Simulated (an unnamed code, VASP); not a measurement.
CsTl2H3 in VASP and in the unnamed code

Contents of INCAR:

```
SYSTEM = CsTl2H3
PREC = Accurate ; ENCUT = 520
EDIFF = 1E-6 ; ISMEAR = 0
SIGMA = 0.1 ; LREAL = .False.
LASPH = .True. ; NELM = 100
ALGO = Normal ; ISIF = 2
LWAVE = .False. ; LCHARG = .False.
GGA = PE ; NBANDS = 28
```

File KPOINTS:

```
regular mesh
0
Gamma
  3 3 4
  0 0 0
```

POSCAR

```
CsTl2H3
1.0
    6.2732417900      0.0000000000      0.0000000000
   -3.1366208900      5.4327867500      0.0000000000
    0.0000000000      0.0000000000      3.8004392300
Cs Tl H
1 2 3
Direct
    0.0000000000      0.0000000000      0.0000000000
    0.3333333300      0.6666666700      0.0000000000
    0.6666666700      0.3333333300      0.0000000000
    0.5000000000      0.0000000000      0.5000000000
    0.5000000000      0.5000000000      0.5000000000
    0.0000000000      0.5000000000      0.5000000000
```

Input for the unnamed code:

```yaml
crystal:
  lattice:
    - [6.27324179, 0.0, 0.0]
    - [-3.13662089, 5.43278675, 0.0]
    - [0.0, 0.0, 3.80043923]
  atoms:
    - { symbol: Cs, position: [0.0, 0.0, 0.0] }
    - { symbol: Tl, position: [0.33333333, 0.66666667, 0.0] }
    - { symbol: Tl, position: [0.66666667, 0.33333333, 0.0] }
    - { symbol: H, position: [0.5, 0.0, 0.5] }
    - { symbol: H, position: [0.5, 0.5, 0.5] }
    - { symbol: H, position: [0.0, 0.5, 0.5] }
basis:
  ecutwfc: 420
kpoints:
  mp_grid: { grid: [3, 3, 4] }
hamiltonian:
  xc: pbe
scf:
  occupations: { method: gaussian, width: 0.1 }
  lower_state_search: "off"
output:
  forces: true
  stress: true
  eigenvalues: true
```

Change from the starting cell: species swapped into the YbCo3B2 type (P6/mmm, No. 191).

Alike in both runs: task single point; functional PBE; k mesh 3 × 3 × 4; occupations gaussian, width 0.1 eV; no spin polarisation.

|  | VASP | unnamed code |
| --- | --- | --- |
| version | VASP 6.6.1 | unnamed code |
| potentials or method | VASP PAW PBE potentials, release 64 (Cs_sv, Tl_d, H) | scalar-relativistic, plane waves, PAW |
| plane-wave cutoff (eV) | 520 | 420 |
| valence electrons in the cell | 38 | 38 |

VASP gave:

| Item | Value |
| --- | --- |
| gap on the k mesh at the Fermi level (eV) | none |
| pressure (GPa) | 0.7 |
| traceless stress, the component that is largest in VASP (GPa) | -2.07 |

Q: What did the unnamed code give for the same quantities?

A: gap on the k mesh at the Fermi level (eV): none; pressure (GPa): 0.8; traceless stress, the component that is largest in VASP (GPa): -2.04.

A gap of «none» marks a metal or a gap that the smearing closes. The functional is the same, so the differences come from potentials, cutoffs and numerics.

The k mesh is coarse, so the values compare programs but aren't converged. Spin-orbit coupling is off throughout.

How long it took:

- unnamed code: 4.6 s of wall time on 1 thread of an Arm Neoverse N1, started by `dft run input.yaml --threads 1 --pin off --max-ram 2048MiB --backend cpu --events-out ev --progress --plain --runs-dir out`.

Each time is that of a single run on a host shared with other jobs, which can slow it. A run may also have computed things that aren't shown. The unnamed code was a development build.
